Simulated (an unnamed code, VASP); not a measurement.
Hf in VASP and in the unnamed code

```xyz
2
Lattice="3.1328 0.0000 0.0000 -1.5664 2.7131 0.0000 0.0000 0.0000 5.0578" Properties=species:S:1:pos:R:3 pbc="T T T"
Hf    1.5664    0.9044    3.7934
Hf    0.0000    1.8087    1.2645
```

Change from the starting cell: strain_xy = -0.02.

Alike in both runs: task single point; functional PBEsol; k mesh 10 × 10 × 5; occupations fermi-dirac, width 0.05 eV; no spin polarisation.

|  | VASP | unnamed code |
| --- | --- | --- |
| version | VASP 6.6.1 | unnamed code |
| potentials or method | VASP PAW PBE potentials, release 64 (Hf_pv), cutoff 500 eV | all-electron LAPW, scalar-relativistic |

The unnamed code gave:

```
gap on the k mesh at the Fermi level (eV)                     : none
pressure (GPa)                                                : 0.4
traceless stress, the component that is largest in VASP (GPa) : -1.99
```

Task: Estimate VASP's values.

Result: gap on the k mesh at the Fermi level (eV): none; pressure (GPa): 0.0; traceless stress, the component that is largest in VASP (GPa): -2.05.

VASP's potentials were made for PBE, not for PBEsol. A gap of «none» marks a metal or a gap that the smearing closes. The unnamed code ran all-electron here, and VASP with PAW potentials.

Spin-orbit coupling is off throughout.

Cost of the runs:

- unnamed code: 18 s of wall time on 1 thread of an Arm Neoverse V1, started by `dft run input.yaml --threads 1 --pin off --max-ram 3072MiB --backend cpu --events-out ev --progress --plain --runs-dir out`.

Each time is that of a single run on a host shared with other jobs, which can slow it. A run may also have computed things that aren't shown. The unnamed code was a development build.
